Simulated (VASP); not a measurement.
Input of a VASP 6.6.1 run:

Contents of INCAR:

```
PREC     = Accurate       # precision mode
ENCUT    = 500            # plane-wave cutoff, eV
EDIFF    = 1E-6           # SCF threshold, eV
ISMEAR   = 0              # smearing method
SIGMA    = 0.01           # smearing width, eV
LREAL    = False          # projectors in reciprocal space
LASPH    = True           # aspherical terms in the spheres
NELM     = 120            # most SCF steps
ALGO     = Normal         # electronic algorithm
ISIF     = 2              # what is computed and relaxed
LWAVE    = False          # write WAVECAR
LCHARG   = False          # write CHGCAR
GGA      = B5             # functional
ALDAX    = 1.0          
AGGAX    = 1.0          
AGGAC    = 1.0          
ALDAC    = 0.0          
NBANDS   = 16             # bands
GGA_COMPAT= False
```

KPOINTS

```
Automatic mesh
0
Gamma
  6 6 4
```

The input POSCAR:

```
CdS
1.0
    4.2611700000      0.0000000000      0.0000000000
   -2.1305850000      3.6902814698      0.0000000000
    0.0000000000      0.0000000000      5.8041730000
Cd S
1 1
Direct
    0.0000000000      0.0000000000      0.4426900000
    0.6666666667      0.3333333333      0.4343100000
```

Potentials or basis: VASP PAW PBE potentials, release 64 (Cd, S).

Launch:

```sh
$ cat potpaw_PBE.64/Cd/POTCAR potpaw_PBE.64/S/POTCAR > POTCAR
$ mpirun -np 1 vasp_std > vasp.out
```

**Question.** Predict the pressure.

**Answer.** 1.3 GPa.

**Question.** Estimate the largest force.

**Answer.** 0.012 eV/Å.

**Question.** Estimate the band gap on the k mesh.

**Answer.** 1.37 eV.

Forces on the atoms (eV/Å):
```
Cd   0.000  0.000  0.012
S    0.000  0.000 -0.012
```

Caveat: the PAW data sets were made with another functional, which shifts forces and pressure a little. A k mesh can miss the band edges.

Time and hardware: the BLYP single point behind this (2 atoms in its input) took 40 s (wall time) on one MPI rank of AMD EPYC 7R43 (Zen 3). The host was shared with other jobs, which can slow a run.
